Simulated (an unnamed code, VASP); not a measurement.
# One calculation of Be2CdTe3, two programs

Contents of INCAR:

```
PREC     = Accurate       # precision mode
ENCUT    = 600            # plane-wave cutoff, eV
EDIFF    = 1E-7           # SCF threshold, eV
ISMEAR   = 0              # smearing method
SIGMA    = 0.02           # smearing width, eV
LREAL    = F              # projectors in reciprocal space
LASPH    = T              # aspherical terms in the spheres
NELM     = 120            # most SCF steps
ALGO     = Normal         # electronic algorithm
ISIF     = 3              # what is computed and relaxed
LWAVE    = F              # write WAVECAR
LCHARG   = F              # write CHGCAR
GGA      = PE             # functional
IBRION   = 2              # ionic algorithm
NSW      = 100            # ionic steps
EDIFFG   = -0.01          # ionic threshold
GGA_COMPAT= F            
NELMIN   = 4
```

Contents of KPOINTS:

```
Automatic mesh
0
Gamma
  6 6 4
```

File POSCAR:

```
Be2CdTe3
1.0
    4.2043318473      0.0000000000      0.0000000000
   -2.1021659237      3.6410581857      0.0000000000
    0.0000000000      0.0000000000     10.5205112195
Be Cd Te
2 1 3
Direct
    0.6666666667      0.3333333333      0.6522202502
    0.3333333333      0.6666666667      0.3480389642
    0.0000000000      0.0000000000      0.0099555771
    0.6666666667      0.3333333333      0.8829575405
    0.0000000000      0.0000000000      0.2762970910
    0.3333333333      0.6666666667      0.5805305770
```

Input for the unnamed code:

```yaml
crystal:
  lattice:
    - [4.2043318473, 0.0, 0.0]
    - [-2.1021659237, 3.6410581857, 0.0]
    - [0.0, 0.0, 10.5205112195]
  atoms:
    - { symbol: Be, position: [0.6666666667, 0.3333333333, 0.6522202502] }
    - { symbol: Be, position: [0.3333333333, 0.6666666667, 0.3480389642] }
    - { symbol: Cd, position: [0.0, 0.0, 0.0099555771] }
    - { symbol: Te, position: [0.6666666667, 0.3333333333, 0.8829575405] }
    - { symbol: Te, position: [0.0, 0.0, 0.276297091] }
    - { symbol: Te, position: [0.3333333333, 0.6666666667, 0.580530577] }
basis:
  ecutwfc: 420
kpoints:
  mp_grid: { grid: [6, 6, 4] }
hamiltonian:
  xc: pbe
scf:
  occupations: { method: gaussian, width: 0.02 }
output:
  forces: true
  stress: true
  eigenvalues: true
relax:
  adjacent_minimum: "off"
  f_tol: 0.01
  max_steps: 80
  cell: { stress_tol: 0.05 }
```

Alike in both runs: task relaxation of cell and atoms; functional PBE; k mesh 6 × 6 × 4; occupations gaussian, width 0.02 eV; no spin polarisation.

|  | VASP | unnamed code |
| --- | --- | --- |
| version | VASP 6.6.1 | unnamed code |
| potentials or method | VASP PAW PBE potentials, release 64 (Be, Cd, Te) | scalar-relativistic, plane waves, PAW |
| plane-wave cutoff (eV) | 600 | 420 |
| valence electrons in the cell | 34 | 72 |

|  | VASP | unnamed code | unnamed code less VASP |
| --- | --- | --- | --- |
| gap on the k mesh at the Fermi level, each at its own relaxed structure (eV) | 1.50 | 1.52 | +0.015 |
| relaxed volume (Å³/atom) | 26.90 | 26.85 | -0.054 |
| relaxed length of the cell vector where the two differ most in proportion (Å) | 10.548 | 10.539 | -0.0088 |

VASP's potentials hold 34 valence electrons a cell and the unnamed code's 72, so a difference there can come from the potentials and not from the codes.

Neither program's run includes spin-orbit coupling.

Run times:

|  | unnamed code | VASP |
| --- | --- | --- |
| wall time | 77 s | not given |
| run on | 1 thread | 1 core |
| processor | Arm Neoverse V2 | virtual AMD Turin |
| launch command | `dft run input.yaml --threads 1 --pin off --max-ram 2560MiB --backend cpu --events-out ev --progress --plain --runs-dir out` | `mpirun -np 1 vasp_std > vasp.out` |

Each time is that of a single run on a shared host, so it is rough. The unnamed code's time covers its whole relaxation, of 4 steps. The unnamed code was a development build.
